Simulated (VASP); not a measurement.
# W in VASP: single point with PBEsol

Aim: the single point of W with PBEsol.

Program: VASP 6.6.1. These are calculated values, not measurements. Logs are shortened: lines on timing, memory, paths and dates and some standing lists are left out, and cuts for length are marked.

### 1 The cell of the first run

The cell holds a molecule in a box, 1 atom: a = 15.000 Å, b = 15.500 Å, c = 16.000 Å, α = 90.00°, β = 90.00°, γ = 90.00°.

### 2 Single point, PBEsol, collinear spin

Input file INCAR:

```
ALGO = Normal ; EDIFF = 1E-6
ENCUT = 520 ; GGA = PS
ISIF = 2 ; ISMEAR = 0
ISPIN = 2 ; ISYM = 0
LASPH = True ; LCHARG = True
LELF = True ; LMAXMIX = 4
LORBIT = 11 ; LREAL = False
LVHAR = True ; LWAVE = False
MAGMOM = 4 ; NBANDS = 17
NELM = 150 ; PREC = Accurate
SIGMA = 0.005
```

Input file KPOINTS:

```
k-points
0
Gamma
  1 1 1
```

Input file POSCAR:

```
W
1.0
   15.0000000000      0.0000000000      0.0000000000
    0.0000000000     15.5000000000      0.0000000000
    0.0000000000      0.0000000000     16.0000000000
W
1
Direct
    0.5000000000      0.5000000000      0.5000000000
```

Potentials or basis: VASP PAW PBE potentials, release 64 (W_sv).

Launch:

```
> cat potpaw_PBE.64/W_sv/POTCAR > POTCAR
> mpirun -np 1 vasp_gam > vasp.out
```

OUTCAR:

```text
EDIFF = 1E-6
   ENCUT = 520
   GGA = PS
   ISIF = 2
   ISMEAR = 0
   ISPIN = 2
   ISYM = 0
   LASPH = True
   LORBIT = 11
   LREAL = False
   NELM = 150
   PREC = Accurate

 ion  position               nearest neighbor table
   1  0.500  0.500  0.500-

IMPORTANT INFORMATION: All symmetrisations will be switched off!
NOSYMM: (Re-)initialisation of all symmetry stuff for point group C_1.

----------------------------------------------------------------------------------------

                                     Primitive cell

  volume of cell :    3720.0000

  direct lattice vectors                    reciprocal lattice vectors
    15.000000000  0.000000000  0.000000000     0.066666667  0.000000000  0.000000000
     0.000000000 15.500000000  0.000000000     0.000000000  0.064516129  0.000000000
     0.000000000  0.000000000 16.000000000     0.000000000  0.000000000  0.062500000

  length of vectors
    15.000000000 15.500000000 16.000000000     0.066666667  0.064516129  0.062500000

  position of ions in fractional coordinates (direct lattice)
     0.500000000  0.500000000  0.500000000

  ion indices of the primitive-cell ions
   primitive index   ion index
                 1           1

----------------------------------------------------------------------------------------

 KPOINTS: k-points

Automatic generation of k-mesh.
 Grid dimensions read from file:
 generate k-points for:    1    1    1

 Generating k-lattice:

  Cartesian coordinates                     Fractional coordinates (reciprocal lattice)
     0.066666667  0.000000000  0.000000000     1.000000000  0.000000000  0.000000000
     0.000000000  0.064516129  0.000000000     0.000000000  1.000000000  0.000000000
     0.000000000  0.000000000  0.062500000     0.000000000  0.000000000  1.000000000

  Length of vectors
     0.066666667  0.064516129  0.062500000

  Shift w.r.t. Gamma in fractional coordinates (k-lattice)
     0.000000000  0.000000000  0.000000000

 Subroutine IBZKPT returns following result:
 ===========================================

 Found      1 irreducible k-points:

 Following reciprocal coordinates:
            Coordinates               Weight
  0.000000  0.000000  0.000000      1.000000
   k-points           NKPTS =      1   k-points in BZ     NKDIM =      1   number of bands    NBANDS=     17
   number of dos      NEDOS =    301   number of ions     NIONS =      1
   total plane-waves  NPLWV = ******
   dimension x,y,z NGX =   112 NGY =  120 NGZ =  120
   dimension x,y,z NGXF=   224 NGYF=  240 NGZF=  240
   ions per type =               1
   NGX,Y,Z   is equivalent  to a cutoff of  12.41, 12.87, 12.47 a.u.
   NGXF,Y,Z  is equivalent  to a cutoff of  24.83, 25.74, 24.94 a.u.
 SYSTEM =  unknown system
   PREC   = accura    normal or accurate (medium, high low for compatibility)
   ISTART =      0    job   : 0-new  1-cont  2-samecut
   ICHARG =      2    charge: 1-file 2-atom 10-const
   ISPIN  =      2    spin polarized calculation?
   LNONCOLLINEAR =      F non collinear calculations
   LSORBIT =      F    spin-orbit coupling
   LASPH  =      T    aspherical Exc in radial PAW
   ENCUT  =  520.0 eV  38.22 Ry    6.18 a.u.  27.89 28.82 29.75*2*pi/ulx,y,z
   NELM   =    150;   NELMIN=  2; NELMDL= -5     # of ELM steps
   EDIFF  = 0.1E-05   stopping-criterion for ELM
   LREAL  =      F    real-space projection
   EDIFFG = 0.1E-04   stopping-criterion for IOM
   NSW    =      0    number of steps for IOM
   IBRION =     -1    ionic relax: 0-MD 1-quasi-New 2-CG
   NFREE  =      0    steps in history (QN), initial steepest desc. (CG)
   ISIF   =      2    stress and relaxation
   ISYM   =      0    0-nonsym 1-usesym 2-fastsym
   POTIM  = 0.5000    time-step for ionic-motion
   TEBEG  =    0.0;   TEEND  =   0.0 temperature during run
   PSTRESS=    0.0 pullay stress
   NELECT =      14.0000    total number of electrons
   NUPDOWN=      -1.0000    fix difference up-down
   EMIN   =  10.00;   EMAX   =-10.00  energy-range for DOS
   EFERMI =   0.00;   METHOD = LEGACY
   ISMEAR =     0;   SIGMA  =   0.01  broadening in eV -4-tet -1-fermi 0-gaus
   EFERMI_NEDOS =   21; number of points for ismear=-14 and -15
   IALGO  =     38    algorithm
   IMIX   =      4    mixing-type and parameters
     AMIX     =   0.40;   BMIX     =  1.00
     AMIX_MAG =   1.60;   BMIX_MAG =  1.00
  volume/ion in A,a.u.               =    3720.00     25103.80
  Fermi-wavevector in a.u.,A,eV,Ry     =   0.254646  0.481211  0.882263  0.064844
  Thomas-Fermi vector in A             =   1.076024
   LORBIT       =     11    0 simple, 1 ext, 2 COOP (PROOUT), +10 PAW based schemes
   GGA     = PS    functional components
   LHFCALC =     F    Hartree Fock is set to
   AEXX    =    0.0000 exact exchange contribution
   IVDW    =     0    specifies the selected vdW correction
   LEPSILON=     F    determine dielectric tensor
   LRPA    =     F    only Hartree local field effects (RPA)
 spin polarized calculation
 Gauss-broadening in eV      SIGMA  =   0.01
  energy-cutoff  :      520.00
  volume of cell :     3720.00
 maximum number of plane-waves:     50071
 NGX is ok and might be reduce to   112

 number of electron      13.9999998 magnetization       5.9998924

 Free energy of the ion-electron system (eV)
  ---------------------------------------------------
  ext. energy  EPLUGINS =         0.00000000
  ---------------------------------------------------
  free energy    TOTEN  =        -4.64425654 eV

  energy without entropy =       -4.64425654  energy(sigma->0) =       -4.64425654

 E-fermi :  -3.9843     XC(G=0):  -0.2354

 val. band max:       -4.0407390689   @ k =   0.0000   0.0000   0.0000
 cond. band min:      -2.4748060364   @ k =   0.0000   0.0000   0.0000
 fundamental gap:      1.5659330324
 Fermi energy:        -3.9843135288

 spin component 1

 k-point     1 :       0.0000    0.0000    0.0000
  band No.  band energies     occupation
      1     -77.1095      1.00000
      2     -41.6597      1.00000
      3     -41.6597      1.00000
      4     -41.6597      1.00000
      5      -5.7613      1.00000
      6      -4.0407      1.00000
[... 9 lines left out ...]
     16       0.5338      0.00000
     17       0.6118      0.00000
 Fermi energy:        -3.9843135288

 spin component 2

 k-point     1 :       0.0000    0.0000    0.0000
  band No.  band energies     occupation
      1     -75.4261      1.00000
      2     -39.3463      1.00000
      3     -39.3463      1.00000
      4     -39.3463      1.00000
      5      -2.4748      0.00000
      6      -0.7082      0.00000
[... 9 lines left out ...]
     16       0.6868      0.00000
     17       0.8353      0.00000

------------------------ aborting loop because EDIFF is reached ----------------------------------------

  FORCE on cell =-STRESS in cart. coord.  units (eV):
  Direction    XX          YY          ZZ          XY          YZ          ZX
  --------------------------------------------------------------------------------------
  -------------------------------------------------------------------------------------
  Total       -0.0096329     -0.0100825     -0.0101746     -0.0000159      0.0000126      0.0000034
  in kB       -0.0041488     -0.0043425     -0.0043821     -0.0000068      0.0000054      0.0000015
  external PRESSURE =      -0.0042911 kB  Pullay stress =       0.0000000 kB

 VOLUME and BASIS-vectors are now :
 -----------------------------------------------------------------------------
  energy-cutoff  :      520.00
  volume of cell :     3720.00
      direct lattice vectors                 reciprocal lattice vectors
    15.000000000  0.000000000  0.000000000     0.066666667  0.000000000  0.000000000
     0.000000000 15.500000000  0.000000000     0.000000000  0.064516129  0.000000000
     0.000000000  0.000000000 16.000000000     0.000000000  0.000000000  0.062500000

 POSITION                                       TOTAL-FORCE (eV/Angst)
 -----------------------------------------------------------------------------------
      7.50000      7.75000      8.00000        -0.000000      0.000000     -0.000000
 -----------------------------------------------------------------------------------
    total drift:                               -0.000000      0.000000     -0.000000

  FREE ENERGIE OF THE ION-ELECTRON SYSTEM (eV)
  ---------------------------------------------------
  free  energy   TOTEN  =        -4.6442565448 eV

  energy  without entropy=       -4.6442565448  energy(sigma->0) =       -4.64425654

 total charge

# of ion       s       p       d       tot
------------------------------------------
    1        2.308   5.929   3.620  11.857

 magnetization (x)

# of ion       s       p       d       tot
------------------------------------------
    1        0.313   0.003   3.620   3.937
```

Run time: 13 min. Hardware: 1 thread of Intel Xeon Platinum 8559C (Emerald Rapids), shared host; peak memory 3.4 GiB.

What came out:

```yaml
Free_energy: -4.6443 eV
Gap_between_the_frontier_levels: 1.57 eV
Net_moment: 6.00 μB per cell
Site_moments: W +3.94 μB
Valence_electrons_inside_the_program's_atomic_spheres: W 11.86
```

Caveat: the PAW data sets were made with another functional, which shifts forces and pressure a little; spin-orbit coupling is left out, which moves the levels of the heavy elements.
